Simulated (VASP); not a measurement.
# BaZrO3 (Pm-3m) in VASP: single point with LDA

Aim: the single point of BaZrO3 with LDA.

Program: VASP 6.6.1. These are calculated values, not measurements. Logs are shortened: lines on timing, memory, paths and dates and some standing lists are left out, and cuts for length are marked.

## 1. The cell of the first run

Symmetry: Pm-3m, No. 221, cubic system. The conventional cell has a = 4.181 Å, b = 4.181 Å, c = 4.181 Å, α = 90.00°, β = 90.00°, γ = 90.00°. Ba (site symmetry m-3m) has 12 O at 2.96 Å and 8 Zr at 3.62 Å within 3.9 Å. Zr (site symmetry m-3m) has 6 O at 2.09 Å within 2.8 Å. Within 2.8 Å of O (site symmetry 4/mmm) lie 2 Zr at 2.09 Å.

## 2. Single point, LDA

File INCAR:

```
PREC = Accurate
ENCUT = 600
EDIFF = 1E-6
ISMEAR = 0
SIGMA = 0.05
LREAL = F
LASPH = T
NELM = 120
ALGO = Normal
ISIF = 2
LWAVE = F
LCHARG = F
GGA = CA
NBANDS = 28
GGA_COMPAT = F
```

File KPOINTS:

```
regular mesh
0
Gamma
  6 6 6
```

File POSCAR:

```
BaZrO3
1.0
    4.1815000000      0.0000000000      0.0000000000
    0.0000000000      4.1815000000      0.0000000000
    0.0000000000      0.0000000000      4.1815000000
Ba Zr O
1 1 3
Direct
    0.5000000000      0.5000000000      0.5000000000
    0.0000000000      0.0000000000      0.0000000000
    0.5000000000      0.0000000000      0.0000000000
    0.0000000000      0.5000000000      0.0000000000
    0.0000000000      0.0000000000      0.5000000000
```

Potentials or basis: VASP PAW LDA potentials, release 64 (Ba_sv, Zr_sv, O).

Started as:

```console
$ cat potpaw_LDA.64/Ba_sv/POTCAR potpaw_LDA.64/Zr_sv/POTCAR potpaw_LDA.64/O/POTCAR > POTCAR
$ mpirun -np 1 vasp_std > vasp.out
```

OUTCAR:

```text
PREC = Accurate
   ENCUT = 600
   EDIFF = 1E-6
   ISMEAR = 0
   LREAL = F
   LASPH = T
   NELM = 120
   ISIF = 2
   GGA = CA

 ion  position               nearest neighbor table
   1  0.500  0.500  0.500-   3 2.96   4 2.96   5 2.96   3 2.96   4 2.96   3 2.96   5 2.96   3 2.96
                             4 2.96   5 2.96   4 2.96   5 2.96   2 3.62   2 3.62   2 3.62   2 3.62
   2  0.000  0.000  0.000-   3 2.09   4 2.09   5 2.09   5 2.09   4 2.09   3 2.09   1 3.62   1 3.62
                             1 3.62   1 3.62   1 3.62   1 3.62   1 3.62   1 3.62
   3  0.500  0.000  0.000-   2 2.09   2 2.09   1 2.96   1 2.96   1 2.96   1 2.96
   4  0.000  0.500  0.000-   2 2.09   2 2.09   1 2.96   1 2.96   1 2.96   1 2.96
   5  0.000  0.000  0.500-   2 2.09   2 2.09   1 2.96   1 2.96   1 2.96   1 2.96

  LATTYP: Found a simple cubic cell.
 ALAT       =     4.1815000000

  Lattice vectors:

 A1 = (   4.1815000000,   0.0000000000,   0.0000000000)
 A2 = (   0.0000000000,   4.1815000000,   0.0000000000)
 A3 = (   0.0000000000,   0.0000000000,   4.1815000000)

Analysis of symmetry for initial positions (statically):
=====================================================================
 Subroutine PRICEL returns:
 Original cell was already a primitive cell.

 Routine SETGRP: Setting up the symmetry group for a
 simple cubic supercell.

 Subroutine GETGRP returns: Found 48 space group operations
 (whereof 48 operations were pure point group operations)
 out of a pool of 48 trial point group operations.

The static configuration has the point symmetry O_h .

Analysis of symmetry for dynamics (positions and initial velocities):
=====================================================================
 Subroutine PRICEL returns:
 Original cell was already a primitive cell.

 Routine SETGRP: Setting up the symmetry group for a
 simple cubic supercell.

 Subroutine GETGRP returns: Found 48 space group operations
 (whereof 48 operations were pure point group operations)
 out of a pool of 48 trial point group operations.

The dynamic configuration has the point symmetry O_h .

 Subroutine INISYM returns: Found 48 space group operations
 (whereof 48 operations are pure point group operations),
 and found     1 'primitive' translations

----------------------------------------------------------------------------------------

                                     Primitive cell

  volume of cell :      73.1133

  direct lattice vectors                    reciprocal lattice vectors
     4.181500000  0.000000000  0.000000000     0.239148631  0.000000000  0.000000000
     0.000000000  4.181500000  0.000000000     0.000000000  0.239148631  0.000000000
     0.000000000  0.000000000  4.181500000     0.000000000  0.000000000  0.239148631

  length of vectors
     4.181500000  4.181500000  4.181500000     0.239148631  0.239148631  0.239148631

  position of ions in fractional coordinates (direct lattice)
     0.500000000  0.500000000  0.500000000
     0.000000000  0.000000000  0.000000000
     0.500000000  0.000000000  0.000000000
     0.000000000  0.500000000  0.000000000
     0.000000000  0.000000000  0.500000000

  ion indices of the primitive-cell ions
   primitive index   ion index
                 1           1
                 2           2
                 3           3
                 4           4
                 5           5

----------------------------------------------------------------------------------------

 KPOINTS: regular mesh

Automatic generation of k-mesh.
 Grid dimensions read from file:
 generate k-points for:    6    6    6

 Generating k-lattice:

  Cartesian coordinates                     Fractional coordinates (reciprocal lattice)
     0.039858105  0.000000000  0.000000000     0.166666667  0.000000000  0.000000000
     0.000000000  0.039858105  0.000000000     0.000000000  0.166666667  0.000000000
     0.000000000  0.000000000  0.039858105     0.000000000  0.000000000  0.166666667

  Length of vectors
     0.039858105  0.039858105  0.039858105

  Shift w.r.t. Gamma in fractional coordinates (k-lattice)
     0.000000000  0.000000000  0.000000000

 Subroutine IBZKPT returns following result:
 ===========================================

 Found     20 irreducible k-points:

 Following reciprocal coordinates:
            Coordinates               Weight
  0.000000  0.000000  0.000000      1.000000
  0.166667  0.000000  0.000000      6.000000
  0.333333  0.000000  0.000000      6.000000
  0.500000  0.000000  0.000000      3.000000
  0.166667  0.166667  0.000000     12.000000
  0.333333  0.166667  0.000000     24.000000
[... 12 lines left out ...]
  0.500000  0.500000  0.333333      6.000000
  0.500000  0.500000  0.500000      1.000000
   k-points           NKPTS =     20   k-points in BZ     NKDIM =     20   number of bands    NBANDS=     28
   number of dos      NEDOS =    301   number of ions     NIONS =      5
   total plane-waves  NPLWV =  46656
   dimension x,y,z NGX =    36 NGY =   36 NGZ =   36
   dimension x,y,z NGXF=    72 NGYF=   72 NGZF=   72
   ions per type =               1   1   3
   NGX,Y,Z   is equivalent  to a cutoff of  14.31, 14.31, 14.31 a.u.
   NGXF,Y,Z  is equivalent  to a cutoff of  28.63, 28.63, 28.63 a.u.
 SYSTEM =  unknown system
   PREC   = accura    normal or accurate (medium, high low for compatibility)
   ISTART =      0    job   : 0-new  1-cont  2-samecut
   ICHARG =      2    charge: 1-file 2-atom 10-const
   ISPIN  =      1    spin polarized calculation?
   LNONCOLLINEAR =      F non collinear calculations
   LSORBIT =      F    spin-orbit coupling
   LASPH  =      T    aspherical Exc in radial PAW
   ENCUT  =  600.0 eV  44.10 Ry    6.64 a.u.   8.35  8.35  8.35*2*pi/ulx,y,z
   NELM   =    120;   NELMIN=  2; NELMDL= -5     # of ELM steps
   EDIFF  = 0.1E-05   stopping-criterion for ELM
   LREAL  =      F    real-space projection
   EDIFFG = 0.1E-04   stopping-criterion for IOM
   NSW    =      0    number of steps for IOM
   IBRION =     -1    ionic relax: 0-MD 1-quasi-New 2-CG
   NFREE  =      0    steps in history (QN), initial steepest desc. (CG)
   ISIF   =      2    stress and relaxation
   ISYM   =      2    0-nonsym 1-usesym 2-fastsym
   POTIM  = 0.5000    time-step for ionic-motion
   TEBEG  =    0.0;   TEEND  =   0.0 temperature during run
   PSTRESS=    0.0 pullay stress
   NELECT =      40.0000    total number of electrons
   NUPDOWN=      -1.0000    fix difference up-down
   EMIN   =  10.00;   EMAX   =-10.00  energy-range for DOS
   EFERMI =   0.00;   METHOD = LEGACY
   ISMEAR =     0;   SIGMA  =   0.05  broadening in eV -4-tet -1-fermi 0-gaus
   EFERMI_NEDOS =   21; number of points for ismear=-14 and -15
   IALGO  =     38    algorithm
   IMIX   =      4    mixing-type and parameters
     AMIX     =   0.40;   BMIX     =  1.00
     AMIX_MAG =   1.60;   BMIX_MAG =  1.00
  volume/ion in A,a.u.               =      14.62        98.68
  Fermi-wavevector in a.u.,A,eV,Ry     =   1.338945  2.530239 24.392166  1.792774
  Thomas-Fermi vector in A             =   2.467376
   LORBIT       =      0    0 simple, 1 ext, 2 COOP (PROOUT), +10 PAW based schemes
   GGA     = CA    functional components
   LHFCALC =     F    Hartree Fock is set to
   AEXX    =    0.0000 exact exchange contribution
   IVDW    =     0    specifies the selected vdW correction
   LEPSILON=     F    determine dielectric tensor
   LRPA    =     F    only Hartree local field effects (RPA)
 non-spin polarized calculation
 Gauss-broadening in eV      SIGMA  =   0.05
  energy-cutoff  :      600.00
  volume of cell :       73.11
 maximum number of plane-waves:      2469
 NGX is ok and might be reduce to    36
   NGX = 17   NGY = 17   NGZ = 17

 number of electron      40.0000005 magnetization

 Free energy of the ion-electron system (eV)
  ---------------------------------------------------
  ext. energy  EPLUGINS =         0.00000000
  ---------------------------------------------------
  free energy    TOTEN  =       -45.73964529 eV

  energy without entropy =      -45.73964529  energy(sigma->0) =      -45.73964529

 E-fermi :   3.8096     XC(G=0): -11.2726

 val. band max:        3.5195037848   @ k =   0.5000   0.5000   0.5000
 cond. band min:       6.6044429286   @ k =   0.0000   0.0000   0.0000
 fundamental gap:      3.0849391439
 Fermi energy:         3.8095832213

 k-point     1 :       0.0000    0.0000    0.0000
  band No.  band energies     occupation
      1     -43.0970      2.00000
      2     -21.5921      2.00000
      3     -21.4454      2.00000
      4     -21.4454      2.00000
      5     -21.4454      2.00000
      6     -12.5495      2.00000
[... 20 lines left out ...]
     27      11.0905      0.00000
     28      11.0905      0.00000

 k-point     2 :       0.1667    0.0000    0.0000
  band No.  band energies     occupation
      1     -43.0961      2.00000
      2     -21.6733      2.00000
      3     -21.4435      2.00000
      4     -21.4435      2.00000
      5     -21.4133      2.00000
      6     -12.5615      2.00000
[... 20 lines left out ...]
     27      11.0921      0.00000
     28      11.7400      0.00000

 k-point     3 :       0.3333    0.0000    0.0000
  band No.  band energies     occupation
      1     -43.0944      2.00000
      2     -21.8082      2.00000
      3     -21.4397      2.00000
      4     -21.4397      2.00000
      5     -21.3710      2.00000
      6     -12.6816      2.00000
[... 20 lines left out ...]
     27      11.1140      0.00000
     28      11.3057      0.00000

 k-point     4 :       0.5000    0.0000    0.0000
  band No.  band energies     occupation
      1     -43.0935      2.00000
      2     -21.8701      2.00000
      3     -21.4377      2.00000
      4     -21.4377      2.00000
      5     -21.3529      2.00000
      6     -12.7486      2.00000
[... 454 lines left out ...]
     27      11.7810      0.00000
     28      12.5056      0.00000

 k-point    19 :       0.5000    0.5000    0.3333
  band No.  band energies     occupation
      1     -43.0873      2.00000
      2     -21.6872      2.00000
      3     -21.6872      2.00000
      4     -21.6237      2.00000
      5     -21.4617      2.00000
      6     -11.5682      2.00000
[... 20 lines left out ...]
     27      12.0563      0.00000
     28      12.8684      0.00000

 k-point    20 :       0.5000    0.5000    0.5000
  band No.  band energies     occupation
      1     -43.0864      2.00000
      2     -21.6845      2.00000
      3     -21.6845      2.00000
      4     -21.6845      2.00000
      5     -21.4518      2.00000
      6     -11.2671      2.00000
[... 20 lines left out ...]
     27      12.7413      0.00000
     28      12.7413      0.00000

------------------------ aborting loop because EDIFF is reached ----------------------------------------

  FORCE on cell =-STRESS in cart. coord.  units (eV):
  Direction    XX          YY          ZZ          XY          YZ          ZX
  --------------------------------------------------------------------------------------
  -------------------------------------------------------------------------------------
  Total       -1.3085595     -1.3085595     -1.3085595     -0.0000000      0.0000000     -0.0000000
  in kB      -28.6752858    -28.6752858    -28.6752858     -0.0000000      0.0000000     -0.0000000
  external PRESSURE =     -28.6752858 kB  Pullay stress =       0.0000000 kB

 VOLUME and BASIS-vectors are now :
 -----------------------------------------------------------------------------
  energy-cutoff  :      600.00
  volume of cell :       73.11
      direct lattice vectors                 reciprocal lattice vectors
     4.181500000  0.000000000  0.000000000     0.239148631  0.000000000  0.000000000
     0.000000000  4.181500000  0.000000000     0.000000000  0.239148631  0.000000000
     0.000000000  0.000000000  4.181500000     0.000000000  0.000000000  0.239148631

 POSITION                                       TOTAL-FORCE (eV/Angst)
 -----------------------------------------------------------------------------------
      2.09075      2.09075      2.09075         0.000000      0.000000      0.000000
      0.00000      0.00000      0.00000         0.000000      0.000000      0.000000
      2.09075      0.00000      0.00000         0.000000      0.000000      0.000000
      0.00000      2.09075      0.00000         0.000000      0.000000      0.000000
      0.00000      0.00000      2.09075         0.000000      0.000000      0.000000
 -----------------------------------------------------------------------------------
    total drift:                                0.000000      0.000000     -0.000000

  FREE ENERGIE OF THE ION-ELECTRON SYSTEM (eV)
  ---------------------------------------------------
  free  energy   TOTEN  =       -45.7396452900 eV

  energy  without entropy=      -45.7396452900  energy(sigma->0) =      -45.73964529
```

It took 39 s on 1 thread of Intel Xeon 8481C, shared host; peak memory 0.21 GiB.

What came out:

```
Free energy            : -45.7396 eV
Pressure               : -2.9 GPa
Band gap on the k mesh : 3.08 eV (least direct gap 3.30 eV)
```

Levels at points of the mesh, in eV from the valence-band top:
```
           k point  band 17  band 18  band 19  band 20  band 21  band 22  band 23  band 24
(0.00, 0.00, 0.00)    -1.01    -0.21    -0.21    -0.21     3.08     3.08     3.08     4.52
(0.50, 0.00, 0.00)    -1.77    -1.75    -0.44    -0.44     3.54     5.70     5.70     6.36
(0.50, 0.50, 0.00)    -0.93    -0.93    -0.77    -0.08     5.67     5.67     6.44     6.51
(0.50, 0.50, 0.50)    -2.56     0.00     0.00     0.00     5.94     5.94     5.94     7.03
```

Caveat: spin-orbit coupling is left out, which moves the levels of the heavy elements. A k mesh can miss the band edges.
